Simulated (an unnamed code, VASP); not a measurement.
**One calculation of GaN, two programs**

File POSCAR:

```
GaN
1.0
    0.0000000000      2.1085153689      2.1085153689
    2.1085153689      0.0000000000      2.1085153689
    2.1085153689      2.1085153689      0.0000000000
Ga N
1 1
Direct
    0.5000000000      0.5000000000      0.5000000000
    0.0000000000      0.0000000000      0.0000000000
```

The input INCAR.step1:

```
SYSTEM = GaN
PREC = Accurate ; ENCUT = 640
EDIFF = 1E-5 ; ISMEAR = 0
SIGMA = 0.01 ; LREAL = .False.
LASPH = .True. ; NELM = 120
ALGO = Normal ; ISIF = 2
LWAVE = .True. ; LCHARG = .False.
GGA = PE ; NBANDS = 16
GGA_COMPAT = .False. ; KPAR = 8
```

File INCAR.step2:

```
SYSTEM = GaN
PREC = Accurate ; ENCUT = 640
EDIFF = 1E-6 ; ISMEAR = 0
SIGMA = 0.01 ; LREAL = .False.
LASPH = .True. ; NELM = 120
ALGO = Normal ; ISIF = 2
LWAVE = .False. ; LCHARG = .False.
GGA = PE ; LHFCALC = .True.
AEXX = 0.75 ; HFSCREEN = 0.1
PRECFOCK = Normal ; ISTART = 1
NBANDS = 16 ; GGA_COMPAT = .False.
KPAR = 8
```

File KPOINTS:

```
Automatic mesh
0
Gamma
  6 6 6
  0 0 0
```

Input for the unnamed code:

```yaml
crystal:
  lattice:
    - [0.0, 2.1085153689, 2.1085153689]
    - [2.1085153689, 0.0, 2.1085153689]
    - [2.1085153689, 2.1085153689, 0.0]
  atoms:
    - { symbol: Ga, position: [0.5, 0.5, 0.5] }
    - { symbol: "N", position: [0.0, 0.0, 0.0] }
kpoints:
  mp_grid: { grid: [6, 6, 6] }
hamiltonian:
  xc: { exchange: pbe, correlation: pbe, exx: { coeff: 0.75, omega: 0.1 } }
scf:
  occupations: { method: fixed }
  n_extra_bands: 4
output:
  forces: true
  stress: true
  eigenvalues: true
```

Alike in both runs: task single point; functional PBE-based screened hybrid with a share of 0.75 of exact exchange and HFSCREEN = 0.1; k mesh 6 × 6 × 6; no spin polarisation.

```csv
,VASP,unnamed code
version,VASP 6.6.1,unnamed code
potentials or method,"VASP PAW PBE potentials, release 64 (Ga_d, N)",plane waves
plane-wave cutoff (eV),640,420
occupations,"gaussian, width 0.01 eV",fixed
valence electrons in the cell,18,18
```

```tsv
	VASP	unnamed code	unnamed code less VASP
gap on the k mesh at the Fermi level (eV)	6.01	5.97	-0.040
pressure (GPa)	-17.7	-18.8	-1.07
```

VASP's potentials were made for PBE, not for PBE-based screened hybrid. The unnamed code's warnings: stress exchange threshold loose, stress scf threshold loose.

The k mesh is coarse, so the values compare programs but aren't converged.

Run times:

- unnamed code: 9.5 s of wall time on 4 threads of an Arm Neoverse N1, started by `dft run input.yaml --threads 4 --pin off --max-ram 3686MiB --backend cpu --events-out ev --progress --plain --runs-dir out`.

Each run was timed once on a host shared with other jobs, which can slow it. A time includes anything else that the run computed. The unnamed code was a development build.
